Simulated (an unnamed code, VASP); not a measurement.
**One calculation of AlGa3N4, two programs**

The input INCAR:

```
SYSTEM = AlGa3N4
  ALGO = Normal
  EDIFF = 1E-7
  ENCUT = 520
  GGA = PS
  ISIF = 2
  ISMEAR = 0
  LASPH = .TRUE.
  LCHARG = .FALSE.
  LREAL = .FALSE.
  LWAVE = .FALSE.
  NBANDS = 41
  NELM = 100
  PREC = Accurate
  SIGMA = 0.05
```

The input KPOINTS:

```
k-points
0
G
  6 6 6
  0 0 0
```

POSCAR

```
AlGa3N4
1.0
    4.4716853600      0.0000000000      0.0000000000
    0.0000000000      4.4716853600      0.0000000000
    0.0000000000      0.0000000000      4.4716853600
Al Ga N
1 3 4
Direct
   -0.0607151934     -0.1268333710      0.0269017293
    0.5093916250      0.6089654161     -0.0030637965
    0.5135839473      0.0002061072      0.5528659253
    0.1191426421      0.4311151339      0.4749403927
    0.7678828962      0.7203403801      0.1953063310
    0.7361853778      0.3151655662      0.7175417743
    0.2127054161      0.8109664305      0.7864871487
    0.2018232889      0.2400743370      0.2490204952
```

Input for the unnamed code:

```yaml
crystal:
  lattice:
    - [4.47168536, 0.0, 0.0]
    - [0.0, 4.47168536, 0.0]
    - [0.0, 0.0, 4.47168536]
  atoms:
    - { symbol: Al, position: [-0.0607151934, -0.126833371, 0.0269017293] }
    - { symbol: Ga, position: [0.509391625, 0.6089654161, -0.0030637965] }
    - { symbol: Ga, position: [0.5135839473, 0.0002061072, 0.5528659253] }
    - { symbol: Ga, position: [0.1191426421, 0.4311151339, 0.4749403927] }
    - { symbol: "N", position: [0.7678828962, 0.7203403801, 0.195306331] }
    - { symbol: "N", position: [0.7361853778, 0.3151655662, 0.7175417743] }
    - { symbol: "N", position: [0.2127054161, 0.8109664305, 0.7864871487] }
    - { symbol: "N", position: [0.2018232889, 0.240074337, 0.2490204952] }
basis:
  ecutwfc: 420
kpoints:
  mp_grid: { grid: [6, 6, 6] }
hamiltonian:
  xc: pbesol
scf:
  occupations: { method: gaussian, width: 0.05 }
output:
  forces: true
  stress: true
  eigenvalues: true
  write_density: true
  write_potential: true
  elf: true
  volumetric_format: npy
```

Change from the starting cell: all atoms moved at random (sigma 0.3 Å a component).

Alike in both runs: task single point; functional PBEsol; k mesh 6 × 6 × 6; occupations gaussian, width 0.05 eV; no spin polarisation.

```csv
,VASP,unnamed code
version,VASP 6.6.1,unnamed code
potentials or method,"VASP PAW PBE potentials, release 64 (Al, Ga_d, N)","scalar-relativistic, plane waves, PAW"
plane-wave cutoff (eV),520,420
valence electrons in the cell,62,62
```

The unnamed code gave:

| Item | Value |
| --- | --- |
| gap on the k mesh at the Fermi level (eV) | 0.18 |
| least direct gap on the mesh (eV) | 0.42 |
| rms of the force components (eV/Å) | 15.883 |

Question: Estimate VASP's values.

Answer: gap on the k mesh at the Fermi level (eV): 0.17; least direct gap on the mesh (eV): 0.40; rms of the force components (eV/Å): 15.462.

VASP's potentials were made for PBE, not for PBEsol. Atom by atom the forces differ by 0.494 eV/Å (rms over components). With one functional, cell and mesh, what is left measures potentials, basis and numerics.

Run times:

|  | unnamed code | VASP |
| --- | --- | --- |
| wall time | 24 s | not given |
| run on | 2 threads | 1 core |
| processor | Arm Neoverse V2 | AMD EPYC 7571 |
| launch command | `dft run input.yaml --threads 2 --pin off --max-ram 5120MiB --backend cpu --events-out ev --progress --plain --runs-dir out` | `mpirun -np 1 vasp_std > vasp.out` |

Each time is that of a single run on a host shared with other jobs, which can slow it. A run may also have computed things that aren't shown. The unnamed code was a development build.
